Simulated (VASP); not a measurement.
A run of VASP 6.6.1:

POSCAR

```
AlNi3
1.0
    0.0000000000      2.8018887551      2.8018887551
    2.8018887551      0.0000000000      2.8018887551
    2.8018887551      2.8018887551      0.0000000000
Al Ni
1 3
Direct
    0.5000000000      0.5000000000      0.5000000000
    0.2500000000      0.2500000000      0.2500000000
    0.0000000000      0.0000000000      0.0000000000
    0.7500000000      0.7500000000      0.7500000000
```

Contents of INCAR.step1:

```
SYSTEM = AlNi3
ALGO = Normal ; EDIFF = 1E-4
ENCUT = 520 ; GGA = PE
ISMEAR = 1 ; LASPH = .True.
LCHARG = .False. ; LREAL = .False.
LWAVE = .True. ; NBANDS = 24
NELM = 60 ; PREC = Accurate
SIGMA = 0.02
```

INCAR.step2

```
SYSTEM = AlNi3
ALGO = Normal ; EDIFF = 1E-6
ENCUT = 520 ; ISIF = 2
ISMEAR = 1 ; ISTART = 1
LASPH = .True. ; LCHARG = .True.
LELF = .True. ; LMIXTAU = .True.
LREAL = .False. ; LVHAR = .True.
LWAVE = .False. ; METAGGA = R2SCAN
NBANDS = 24 ; NELM = 60
PREC = Accurate ; SIGMA = 0.02
```

The input KPOINTS:

```
k-points
0
Gamma
  14 14 14
  0 0 0
```

Potentials or basis: VASP PAW PBE potentials, release 64 (Al, Ni).

Launch:

```sh
$ cat potpaw_PBE.64/Al/POTCAR potpaw_PBE.64/Ni/POTCAR > POTCAR
$ cp INCAR.step1 INCAR
$ mpirun -np 1 vasp_std > vasp.out
$ cp INCAR.step2 INCAR
$ mpirun -np 1 vasp_std > vasp.out
```

Hardware: 1 thread of Intel(R) Xeon(R) 6975P-C (Granite Rapids), with other jobs on the host.

**Question.** How long does it take, and how much memory?

**Answer.** It took 4.1 min on 1 thread of Intel(R) Xeon(R) 6975P-C (Granite Rapids), on a shared host, peak memory 0.24 GiB. Counts: k points 104.
